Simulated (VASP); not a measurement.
# Zn4O7 (a cell with a defect) in VASP: single point with PBE

Aim: the single point of Zn4O7 (a cell with a defect) with PBE.

Everything below comes from runs of VASP 6.6.1. Logs are shortened: lines on timing, memory, paths and dates and some standing lists are left out, and cuts for length are marked.

**1. The cell of the first run**

The cell holds a defect, 11 atoms: a = 4.949 Å, b = 4.949 Å, c = 4.949 Å, α = 90.00°, β = 90.00°, γ = 90.00°.

**2. Single point, PBE**

Contents of INCAR:

```
SYSTEM = Zn4O7
PREC = Accurate ; ENCUT = 520
EDIFF = 1E-6 ; ISMEAR = 0
SIGMA = 0.05 ; LREAL = .False.
LASPH = .True. ; NELM = 120
ALGO = Normal ; ISIF = 2
LWAVE = .False. ; LCHARG = .False.
GGA = PE ; NBANDS = 56
GGA_COMPAT = .False.
```

Contents of KPOINTS:

```
regular mesh
0
Gamma
  4 4 4
  0 0 0
```

Contents of POSCAR:

```
Zn4O7
1.0
    4.9489338490      0.0000000000      0.0000000000
    0.0000000000      4.9489338490      0.0000000000
    0.0000000000      0.0000000000      4.9489338490
Zn O
4 7
Direct
    0.0000000000      0.5000000000      0.5000000000
    0.5000000000      0.5000000000      0.0000000000
    0.5000000000      0.0000000000      0.5000000000
    0.0000000000      0.0000000000      0.0000000000
    0.0871646303      0.9128353697      0.4128353697
    0.9128353697      0.4128353697      0.0871646303
    0.5871646303      0.5871646303      0.5871646303
    0.4128353697      0.4128353697      0.4128353697
    0.0871646303      0.5871646303      0.9128353697
    0.9128353697      0.0871646303      0.5871646303
    0.4793769576      0.9896884788      0.0103115212
```

Potentials or basis: VASP PAW PBE potentials, release 64 (Zn, O).

The run is started by

```
cat potpaw_PBE.64/Zn/POTCAR potpaw_PBE.64/O/POTCAR > POTCAR
mpirun -np 1 vasp_std > vasp.out
```

OUTCAR:

```text
SYSTEM = Zn4O7
   PREC = Accurate
   ENCUT = 520
   EDIFF = 1E-6
   ISMEAR = 0
   LREAL = .False.
   LASPH = .True.
   NELM = 120
   ISIF = 2
   GGA = PE

 ion  position               nearest neighbor table
   1  0.000  0.500  0.500-   5 2.13   6 2.13   7 2.13   8 2.13   9 2.13  10 2.13
   2  0.500  0.500  0.000-   6 2.13   7 2.13   8 2.13   9 2.13  11 2.43
   3  0.500  0.000  0.500-   5 2.13   7 2.13   8 2.13  10 2.13  11 2.43
   4  0.000  0.000  0.000-   5 2.13   6 2.13   9 2.13  10 2.13  11 2.37
   5  0.087  0.913  0.413-  10 1.49   3 2.13   4 2.13   1 2.13
   6  0.913  0.413  0.087-   9 1.49   2 2.13   4 2.13   1 2.13
   7  0.587  0.587  0.587-   8 1.49   2 2.13   3 2.13   1 2.13
   8  0.413  0.413  0.413-   7 1.49   2 2.13   3 2.13   1 2.13
   9  0.087  0.587  0.913-   6 1.49   2 2.13   4 2.13   1 2.13
  10  0.913  0.087  0.587-   5 1.49   3 2.13   4 2.13   1 2.13
  11  0.479  0.990  0.010-   4 2.37   3 2.43   2 2.43

  LATTYP: Found a simple cubic cell.
 ALAT       =     4.9489338490

  Lattice vectors:

 A1 = (   4.9489338490,   0.0000000000,   0.0000000000)
 A2 = (   0.0000000000,   4.9489338490,   0.0000000000)
 A3 = (   0.0000000000,   0.0000000000,   4.9489338490)

Analysis of symmetry for initial positions (statically):
=====================================================================
 Subroutine PRICEL returns:
 Original cell was already a primitive cell.

 Routine SETGRP: Setting up the symmetry group for a
 simple cubic supercell.

 Subroutine GETGRP returns: Found  1 space group operations
 (whereof  1 operations were pure point group operations)
 out of a pool of 48 trial point group operations.

The static configuration has the point symmetry C_1 .

Analysis of symmetry for dynamics (positions and initial velocities):
=====================================================================
 Subroutine PRICEL returns:
 Original cell was already a primitive cell.

 Routine SETGRP: Setting up the symmetry group for a
 simple cubic supercell.

 Subroutine GETGRP returns: Found  1 space group operations
 (whereof  1 operations were pure point group operations)
 out of a pool of 48 trial point group operations.

The dynamic configuration has the point symmetry C_1 .

 Subroutine INISYM returns: Found  1 space group operations
 (whereof  1 operations are pure point group operations),
 and found     1 'primitive' translations

----------------------------------------------------------------------------------------

                                     Primitive cell

  volume of cell :     121.2090

  direct lattice vectors                    reciprocal lattice vectors
     4.948933849  0.000000000  0.000000000     0.202063723  0.000000000  0.000000000
     0.000000000  4.948933849  0.000000000     0.000000000  0.202063723  0.000000000
     0.000000000  0.000000000  4.948933849     0.000000000  0.000000000  0.202063723

  length of vectors
     4.948933849  4.948933849  4.948933849     0.202063723  0.202063723  0.202063723

  position of ions in fractional coordinates (direct lattice)
     0.000000000  0.500000000  0.500000000
     0.500000000  0.500000000  0.000000000
     0.500000000  0.000000000  0.500000000
     0.000000000  0.000000000  0.000000000
     0.087164630  0.912835370  0.412835370
     0.912835370  0.412835370  0.087164630
     0.587164630  0.587164630  0.587164630
     0.412835370  0.412835370  0.412835370
     0.087164630  0.587164630  0.912835370
     0.912835370  0.087164630  0.587164630
     0.479376958  0.989688479  0.010311521

  ion indices of the primitive-cell ions
   primitive index   ion index
                 1           1
                 2           2
                 3           3
                 4           4
                 5           5
                 6           6
                 7           7
                 8           8
                 9           9
                10          10
                11          11

----------------------------------------------------------------------------------------

 KPOINTS: regular mesh

Automatic generation of k-mesh.
 Grid dimensions read from file:
 generate k-points for:    4    4    4

 Generating k-lattice:

  Cartesian coordinates                     Fractional coordinates (reciprocal lattice)
     0.050515931  0.000000000  0.000000000     0.250000000  0.000000000  0.000000000
     0.000000000  0.050515931  0.000000000     0.000000000  0.250000000  0.000000000
     0.000000000  0.000000000  0.050515931     0.000000000  0.000000000  0.250000000

  Length of vectors
     0.050515931  0.050515931  0.050515931

  Shift w.r.t. Gamma in fractional coordinates (k-lattice)
     0.000000000  0.000000000  0.000000000

 Subroutine IBZKPT returns following result:
 ===========================================

 Found     36 irreducible k-points:

 Following reciprocal coordinates:
            Coordinates               Weight
  0.000000  0.000000  0.000000      1.000000
  0.250000  0.000000  0.000000      2.000000
  0.000000  0.250000  0.000000      2.000000
  0.000000  0.000000  0.250000      2.000000
  0.500000  0.000000  0.000000      1.000000
  0.000000  0.500000  0.000000      1.000000
[... 16 lines left out ...]
  0.250000  0.250000  0.250000      2.000000
 -0.250000  0.250000  0.250000      2.000000
 [... further k-points ...]
   k-points           NKPTS =     36   k-points in BZ     NKDIM =     36   number of bands    NBANDS=     56
   number of dos      NEDOS =    301   number of ions     NIONS =     11
   total plane-waves  NPLWV =  64000
   dimension x,y,z NGX =    40 NGY =   40 NGZ =   40
   dimension x,y,z NGXF=    80 NGYF=   80 NGZF=   80
   ions per type =               4   7
   NGX,Y,Z   is equivalent  to a cutoff of  13.44, 13.44, 13.44 a.u.
   NGXF,Y,Z  is equivalent  to a cutoff of  26.87, 26.87, 26.87 a.u.
 SYSTEM =  Zn4O7
   PREC   = accura    normal or accurate (medium, high low for compatibility)
   ISTART =      0    job   : 0-new  1-cont  2-samecut
   ICHARG =      2    charge: 1-file 2-atom 10-const
   ISPIN  =      1    spin polarized calculation?
   LNONCOLLINEAR =      F non collinear calculations
   LSORBIT =      F    spin-orbit coupling
   LASPH  =      T    aspherical Exc in radial PAW
   ENCUT  =  520.0 eV  38.22 Ry    6.18 a.u.   9.20  9.20  9.20*2*pi/ulx,y,z
   NELM   =    120;   NELMIN=  2; NELMDL= -5     # of ELM steps
   EDIFF  = 0.1E-05   stopping-criterion for ELM
   LREAL  =      F    real-space projection
   EDIFFG = 0.1E-04   stopping-criterion for IOM
   NSW    =      0    number of steps for IOM
   IBRION =     -1    ionic relax: 0-MD 1-quasi-New 2-CG
   NFREE  =      0    steps in history (QN), initial steepest desc. (CG)
   ISIF   =      2    stress and relaxation
   ISYM   =      2    0-nonsym 1-usesym 2-fastsym
   POTIM  = 0.5000    time-step for ionic-motion
   TEBEG  =    0.0;   TEEND  =   0.0 temperature during run
   PSTRESS=    0.0 pullay stress
   NELECT =      90.0000    total number of electrons
   NUPDOWN=      -1.0000    fix difference up-down
   EMIN   =  10.00;   EMAX   =-10.00  energy-range for DOS
   EFERMI =   0.00;   METHOD = LEGACY
   ISMEAR =     0;   SIGMA  =   0.05  broadening in eV -4-tet -1-fermi 0-gaus
   EFERMI_NEDOS =   21; number of points for ismear=-14 and -15
   IALGO  =     38    algorithm
   IMIX   =      4    mixing-type and parameters
     AMIX     =   0.40;   BMIX     =  1.00
     AMIX_MAG =   1.60;   BMIX_MAG =  1.00
  volume/ion in A,a.u.               =      11.02        74.36
  Fermi-wavevector in a.u.,A,eV,Ry     =   1.482441  2.801407 29.900580  2.197631
  Thomas-Fermi vector in A             =   2.596226
   LORBIT       =      0    0 simple, 1 ext, 2 COOP (PROOUT), +10 PAW based schemes
   GGA     = PE    functional components
   LHFCALC =     F    Hartree Fock is set to
   AEXX    =    0.0000 exact exchange contribution
   IVDW    =     0    specifies the selected vdW correction
   LEPSILON=     F    determine dielectric tensor
   LRPA    =     F    only Hartree local field effects (RPA)
 non-spin polarized calculation
 Gauss-broadening in eV      SIGMA  =   0.05
  energy-cutoff  :      520.00
  volume of cell :      121.21
 maximum number of plane-waves:      3294
 NGX is ok and might be reduce to    40
   NGX = 19   NGY = 19   NGZ = 19

 number of electron      89.9999990 magnetization

 Free energy of the ion-electron system (eV)
  ---------------------------------------------------
  ext. energy  EPLUGINS =         0.00000000
  ---------------------------------------------------
  free energy    TOTEN  =       -46.92584874 eV

  energy without entropy =      -46.92584874  energy(sigma->0) =      -46.92584874

 E-fermi :   2.1409     XC(G=0): -11.0318

 val. band max:        1.9237542947   @ k =   0.5000   0.0000   0.0000
 cond. band min:       3.5620671464   @ k =   0.0000   0.0000   0.0000
 fundamental gap:      1.6383128517
 Fermi energy:         2.1408644314

 k-point     1 :       0.0000    0.0000    0.0000
  band No.  band energies     occupation
      1     -20.0595      2.00000
      2     -19.5383      2.00000
      3     -19.5348      2.00000
      4     -13.8837      2.00000
      5     -13.8733      2.00000
      6     -13.6189      2.00000
[... 48 lines left out ...]
     55      11.6329      0.00000
     56      12.7590      0.00000

 k-point     2 :       0.2500    0.0000    0.0000
  band No.  band energies     occupation
      1     -19.9856      2.00000
      2     -19.5973      2.00000
      3     -19.5229      2.00000
      4     -13.9955      2.00000
      5     -13.8686      2.00000
      6     -13.6828      2.00000
[... 48 lines left out ...]
     55      11.3903      0.00000
     56      11.9345      0.00000
[... 1237 lines left out ...]
     55      10.6414      0.00000
     56      11.0450      0.00000

 k-point    24 :      -0.2500    0.2500    0.2500
  band No.  band energies     occupation
      1     -19.8587      2.00000
      2     -19.5933      2.00000
      3     -19.5890      2.00000
      4     -14.0773      2.00000
      5     -13.9253      2.00000
      6     -13.8072      2.00000
[... 48 lines left out ...]
     55      10.6974      0.00000
     56      11.0527      0.00000

 [... further k-points ...]

------------------------ aborting loop because EDIFF is reached ----------------------------------------

  FORCE on cell =-STRESS in cart. coord.  units (eV):
  Direction    XX          YY          ZZ          XY          YZ          ZX
  --------------------------------------------------------------------------------------
  -------------------------------------------------------------------------------------
  Total       -4.2724208     -4.3251750     -4.3145373      2.4162440      2.3675012     -2.4309479
  in kB      -56.4741437    -57.1714653    -57.0308521     31.9386409     31.2943437    -32.1330006
  external PRESSURE =     -56.8921537 kB  Pullay stress =       0.0000000 kB

 VOLUME and BASIS-vectors are now :
 -----------------------------------------------------------------------------
  energy-cutoff  :      520.00
  volume of cell :      121.21
      direct lattice vectors                 reciprocal lattice vectors
     4.948933849  0.000000000  0.000000000     0.202063723  0.000000000  0.000000000
     0.000000000  4.948933849  0.000000000     0.000000000  0.202063723  0.000000000
     0.000000000  0.000000000  4.948933849     0.000000000  0.000000000  0.202063723

 POSITION                                       TOTAL-FORCE (eV/Angst)
 -----------------------------------------------------------------------------------
      0.00000      2.47447      2.47447         0.018160      0.020631      0.002643
      2.47447      2.47447      0.00000        -0.078784      0.184742      0.059891
      2.47447      0.00000      2.47447        -0.076974     -0.056358     -0.180257
      0.00000      0.00000      0.00000         0.359259     -0.016562      0.021554
      0.43137      4.51756      2.04309        -0.029581     -0.038532     -0.196741
      4.51756      2.04309      0.43137        -0.423543     -0.200098      0.020454
      2.90584      2.90584      2.90584         0.049651      0.283675      0.129199
      2.04309      2.04309      2.04309        -0.016167     -0.326724     -0.074250
      0.43137      2.90584      4.51756         0.177845     -0.010519     -0.058795
      4.51756      0.43137      2.90584        -0.236136      0.034982      0.401069
      2.37240      4.89790      0.05103         0.256270      0.124763     -0.124766
 -----------------------------------------------------------------------------------
    total drift:                                0.000343      0.000263     -0.000306

  FREE ENERGIE OF THE ION-ELECTRON SYSTEM (eV)
  ---------------------------------------------------
  free  energy   TOTEN  =       -46.9258487420 eV

  energy  without entropy=      -46.9258487420  energy(sigma->0) =      -46.92584874
```

Run time: 7 min. Hardware: 1 thread of Oxide Virtual Turin-like, shared host; peak memory 0.3 GiB.

What came out:

```yaml
Free_energy: -46.9258 eV
Pressure: -5.7 GPa
Largest_force: 0.469 eV/Å
Band_gap_on_the_k_mesh: 1.64 eV
```

Forces on the atoms (eV/Å):
```
Zn   0.018  0.021  0.003
Zn  -0.079  0.185  0.060
Zn  -0.077 -0.056 -0.180
Zn   0.359 -0.017  0.022
O   -0.030 -0.039 -0.197
O   -0.424 -0.200  0.020
O    0.050  0.284  0.129
O   -0.016 -0.327 -0.074
O    0.178 -0.011 -0.059
O   -0.236  0.035  0.401
O    0.256  0.125 -0.125
```

Levels at points of the mesh, in eV from the valence-band top:
```
           k point  band 41  band 42  band 43  band 44  band 45  band 46  band 47  band 48  band 49  band 50
(0.00, 0.00, 0.00)    -1.33    -1.32    -0.27    -0.03    -0.03     1.64     3.46     3.46     3.51     5.27
(0.50, 0.00, 0.00)    -1.35    -1.10    -1.04    -0.32     0.00     2.13     2.97     3.29     4.33     4.68
(0.00, 0.50, 0.00)    -1.36    -1.10    -1.03    -0.33    -0.01     2.13     2.99     3.29     4.33     4.66
(0.00, 0.00, 0.50)    -1.37    -1.09    -1.04    -0.33    -0.01     2.13     2.98     3.29     4.33     4.67
(0.50, 0.50, 0.00)    -1.46    -1.18    -1.15    -0.47    -0.31     2.82     2.95     3.11     4.86     4.92
(0.00, 0.50, 0.50)    -1.46    -1.19    -1.14    -0.48    -0.30     2.82     2.96     3.09     4.80     4.96
(0.50, 0.00, 0.50)    -1.46    -1.19    -1.15    -0.47    -0.31     2.82     2.97     3.09     4.84     4.94
(0.50, 0.50, 0.50)    -1.84    -1.84    -0.79    -0.74    -0.74     3.56     3.62     3.62     4.13     5.66
```

Caveat: the cell differs from its parent crystal (atoms taken out, atom 11 moved 0.500 of the way to it and -0.125 Å across, host rigid).
